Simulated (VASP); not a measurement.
# TlCl (Pm-3m) in VASP: a series of runs

TlCl is run at these levels: PBE; tasks: single point.

Everything below comes from runs of VASP 6.6.1. Logs are shortened: lines on timing, memory, paths and dates and some standing lists are left out, and cuts for length are marked.

### 1 The cell of the first run

It takes space group Pm-3m (No. 221, cubic). The conventional cell has a = 3.756 Å, b = 3.756 Å, c = 3.756 Å, α = 90.00°, β = 90.00°, γ = 90.00°. Within 4.3 Å of Tl (site symmetry m-3m) lie 8 Cl at 3.25 Å and 6 Tl at 3.76 Å. Within 4.3 Å of Cl (site symmetry m-3m) lie 8 Tl at 3.25 Å and 6 Cl at 3.76 Å.

### 2 Single point, PBE (26.49 Å³/atom)

File INCAR:

```
PREC = Accurate
ENCUT = 500
EDIFF = 1E-6
ISMEAR = -1
SIGMA = 0.05
LREAL = F
LASPH = T
NELM = 120
ALGO = Normal
ISIF = 2
LWAVE = F
LCHARG = F
GGA = PE
NBANDS = 17
GGA_COMPAT = F
```

File KPOINTS:

```
Automatic mesh
0
Gamma
  7 7 7
```

File POSCAR:

```
TlCl
1.0
    3.7557331408      0.0000000000      0.0000000000
    0.0000000000      3.7557331408      0.0000000000
    0.0000000000      0.0000000000      3.7557331408
Tl Cl
1 1
Direct
    0.0000000000      0.0000000000      0.0000000000
    0.5000000000      0.5000000000      0.5000000000
```

Potentials or basis: VASP PAW PBE potentials, release 64 (Tl_d, Cl).

Command:

```
$ cat potpaw_PBE.64/Tl_d/POTCAR potpaw_PBE.64/Cl/POTCAR > POTCAR
$ mpirun -np 1 vasp_std > vasp.out
```

OUTCAR:

```text
PREC = Accurate
   ENCUT = 500
   EDIFF = 1E-6
   ISMEAR = -1
   LREAL = F
   LASPH = T
   NELM = 120
   ISIF = 2
   GGA = PE

 ion  position               nearest neighbor table
   1  0.000  0.000  0.000-   2 3.25   2 3.25   2 3.25   2 3.25   2 3.25   2 3.25   2 3.25   2 3.25

   2  0.500  0.500  0.500-   1 3.25   1 3.25   1 3.25   1 3.25   1 3.25   1 3.25   1 3.25   1 3.25

  LATTYP: Found a simple cubic cell.
 ALAT       =     3.7557331408

  Lattice vectors:

 A1 = (   3.7557331408,   0.0000000000,   0.0000000000)
 A2 = (   0.0000000000,   3.7557331408,   0.0000000000)
 A3 = (   0.0000000000,   0.0000000000,   3.7557331408)

Analysis of symmetry for initial positions (statically):
=====================================================================
 Subroutine PRICEL returns:
 Original cell was already a primitive cell.

 Routine SETGRP: Setting up the symmetry group for a
 simple cubic supercell.

 Subroutine GETGRP returns: Found 48 space group operations
 (whereof 48 operations were pure point group operations)
 out of a pool of 48 trial point group operations.

The static configuration has the point symmetry O_h .

Analysis of symmetry for dynamics (positions and initial velocities):
=====================================================================
 Subroutine PRICEL returns:
 Original cell was already a primitive cell.

 Routine SETGRP: Setting up the symmetry group for a
 simple cubic supercell.

 Subroutine GETGRP returns: Found 48 space group operations
 (whereof 48 operations were pure point group operations)
 out of a pool of 48 trial point group operations.

The dynamic configuration has the point symmetry O_h .

 Subroutine INISYM returns: Found 48 space group operations
 (whereof 48 operations are pure point group operations),
 and found     1 'primitive' translations

----------------------------------------------------------------------------------------

                                     Primitive cell

  volume of cell :      52.9766

  direct lattice vectors                    reciprocal lattice vectors
     3.755733141  0.000000000  0.000000000     0.266259599  0.000000000  0.000000000
     0.000000000  3.755733141  0.000000000     0.000000000  0.266259599  0.000000000
[... 73 lines left out ...]
   ICHARG =      2    charge: 1-file 2-atom 10-const
   ISPIN  =      1    spin polarized calculation?
   LNONCOLLINEAR =      F non collinear calculations
   LSORBIT =      F    spin-orbit coupling
   LASPH  =      T    aspherical Exc in radial PAW
   ENCUT  =  500.0 eV  36.75 Ry    6.06 a.u.   6.85  6.85  6.85*2*pi/ulx,y,z
   NELM   =    120;   NELMIN=  2; NELMDL= -5     # of ELM steps
   EDIFF  = 0.1E-05   stopping-criterion for ELM
   LREAL  =      F    real-space projection
   EDIFFG = 0.1E-04   stopping-criterion for IOM
   NSW    =      0    number of steps for IOM
   IBRION =     -1    ionic relax: 0-MD 1-quasi-New 2-CG
   NFREE  =      0    steps in history (QN), initial steepest desc. (CG)
   ISIF   =      2    stress and relaxation
   ISYM   =      2    0-nonsym 1-usesym 2-fastsym
   POTIM  = 0.5000    time-step for ionic-motion
   TEBEG  =    0.0;   TEEND  =   0.0 temperature during run
   PSTRESS=    0.0 pullay stress
   NELECT =      20.0000    total number of electrons
   NUPDOWN=      -1.0000    fix difference up-down
   EMIN   =  10.00;   EMAX   =-10.00  energy-range for DOS
   EFERMI =   0.00;   METHOD = LEGACY
   ISMEAR =    -1;   SIGMA  =   0.05  broadening in eV -4-tet -1-fermi 0-gaus
   EFERMI_NEDOS =   21; number of points for ismear=-14 and -15
   IALGO  =     38    algorithm
   IMIX   =      4    mixing-type and parameters
     AMIX     =   0.40;   BMIX     =  1.00
     AMIX_MAG =   1.60;   BMIX_MAG =  1.00
  volume/ion in A,a.u.               =      26.49       178.75
  Fermi-wavevector in a.u.,A,eV,Ry     =   1.183196  2.235917 19.047521  1.399953
  Thomas-Fermi vector in A             =   2.319435
   LORBIT       =      0    0 simple, 1 ext, 2 COOP (PROOUT), +10 PAW based schemes
   GGA     = PE    functional components
   LHFCALC =     F    Hartree Fock is set to
   AEXX    =    0.0000 exact exchange contribution
   IVDW    =     0    specifies the selected vdW correction
   LEPSILON=     F    determine dielectric tensor
   LRPA    =     F    only Hartree local field effects (RPA)
 non-spin polarized calculation
  energy-cutoff  :      500.00
  volume of cell :       52.98
 maximum number of plane-waves:      1361
 NGX is ok and might be reduce to    28
   NGX = 13   NGY = 13   NGZ = 13

 number of electron      20.0000009 magnetization

 Free energy of the ion-electron system (eV)
  ---------------------------------------------------
  ext. energy  EPLUGINS =         0.00000000
  ---------------------------------------------------
  free energy    TOTEN  =        -5.95721615 eV

  energy without entropy =       -5.95721615  energy(sigma->0) =       -5.95721615

 E-fermi :   4.3032     XC(G=0):  -9.4438

 val. band max:        3.2374043571   @ k =   0.4286   0.0000   0.0000
 cond. band min:       5.6948672074   @ k =   0.4286   0.0000   0.0000
 fundamental gap:      2.4574628503
 Fermi energy:         4.3031624246

 k-point     1 :       0.0000    0.0000    0.0000
  band No.  band energies     occupation
      1     -10.7479      2.00000
      2      -6.6432      2.00000
      3      -6.6432      2.00000
      4      -6.3512      2.00000
      5      -6.3512      2.00000
      6      -6.3512      2.00000
[... 377 lines left out ...]
      4      -6.5350      2.00000
      5      -6.2833      2.00000
      6      -6.2833      2.00000
[... 9 lines left out ...]
     16      16.2001      0.00000
     17      20.7394      0.00000

------------------------ aborting loop because EDIFF is reached ----------------------------------------

  FORCE on cell =-STRESS in cart. coord.  units (eV):
  Direction    XX          YY          ZZ          XY          YZ          ZX
  --------------------------------------------------------------------------------------
  -------------------------------------------------------------------------------------
  Total        1.0729717      1.0729717      1.0729717      0.0000000      0.0000000      0.0000000
  in kB       32.4499985     32.4499985     32.4499985      0.0000000      0.0000000      0.0000000
  external PRESSURE =      32.4499985 kB  Pullay stress =       0.0000000 kB

 VOLUME and BASIS-vectors are now :
 -----------------------------------------------------------------------------
  energy-cutoff  :      500.00
  volume of cell :       52.98
      direct lattice vectors                 reciprocal lattice vectors
     3.755733141  0.000000000  0.000000000     0.266259599  0.000000000  0.000000000
     0.000000000  3.755733141  0.000000000     0.000000000  0.266259599  0.000000000
     0.000000000  0.000000000  3.755733141     0.000000000  0.000000000  0.266259599

 POSITION                                       TOTAL-FORCE (eV/Angst)
 -----------------------------------------------------------------------------------
      0.00000      0.00000      0.00000         0.000000      0.000000      0.000000
      1.87787      1.87787      1.87787         0.000000      0.000000      0.000000
 -----------------------------------------------------------------------------------
    total drift:                               -0.000000      0.000000      0.000000

  FREE ENERGIE OF THE ION-ELECTRON SYSTEM (eV)
  ---------------------------------------------------
  free  energy   TOTEN  =        -5.9572161485 eV

  energy  without entropy=       -5.9572161485  energy(sigma->0) =       -5.95721615
```

Wall time 21 s (1 thread of Intel Xeon 8259CL, shared host); peak memory 0.16 GiB.

Results:

```yaml
Free_energy: -5.9572 eV
Pressure: 3.2 GPa
Band_gap_on_the_k_mesh: 2.46 eV
```

Caveat: the cell stands under pressure; spin-orbit coupling is left out, which moves the levels of the heavy elements; an odd mesh through Γ misses points on the zone boundary, where band edges can lie.

### 3 Single point, PBE (27.62 Å³/atom)

This run uses another cell than the first one, of 27.62 Å³/atom.

File INCAR:

```
SYSTEM = TlCl
PREC = Accurate
ENCUT = 500
EDIFF = 1E-6
ISMEAR = -1
SIGMA = 0.05
LREAL = .False.
LASPH = .True.
NELM = 120
ALGO = Normal
ISIF = 2
LWAVE = .False.
LCHARG = .True.
GGA = PE
LELF = .True.
LVHAR = .True.
NBANDS = 17
GGA_COMPAT = .False.
```

File KPOINTS:

```
Automatic mesh
0
Gamma
  7 7 7
  0 0 0
```

File POSCAR:

```
TlCl
1.0
    3.8082676810      0.0000000000      0.0000000000
    0.0000000000      3.8082676810      0.0000000000
    0.0000000000      0.0000000000      3.8082676810
Tl Cl
1 1
Direct
    0.0000000000      0.0000000000      0.0000000000
    0.5000000000      0.5000000000      0.5000000000
```

Potentials or basis: VASP PAW PBE potentials, release 64 (Tl_d, Cl).

Command:

```
$ cat potpaw_PBE.64/Tl_d/POTCAR potpaw_PBE.64/Cl/POTCAR > POTCAR
$ mpirun -np 1 vasp_std > vasp.out
```

Wall time 27 s (1 thread of Intel Xeon 8259CL, shared host); peak memory 0.16 GiB.

It converged, with:

```
Free energy            : -5.9934 eV
Pressure               : 1.8 GPa
Band gap on the k mesh : 2.52 eV
```

Levels at points of the mesh, in eV from the valence-band top:
```tsv
k point	band 7	band 8	band 9	band 10	band 11	band 12	band 13	band 14
(0.00, 0.00, 0.00)	-4.42	-1.44	-1.44	-1.44	7.97	7.97	8.08	8.08
```

Caveat: spin-orbit coupling is left out, which moves the levels of the heavy elements; an odd mesh through Γ misses points on the zone boundary, where band edges can lie.

(Part 1 of 2 ends here.)
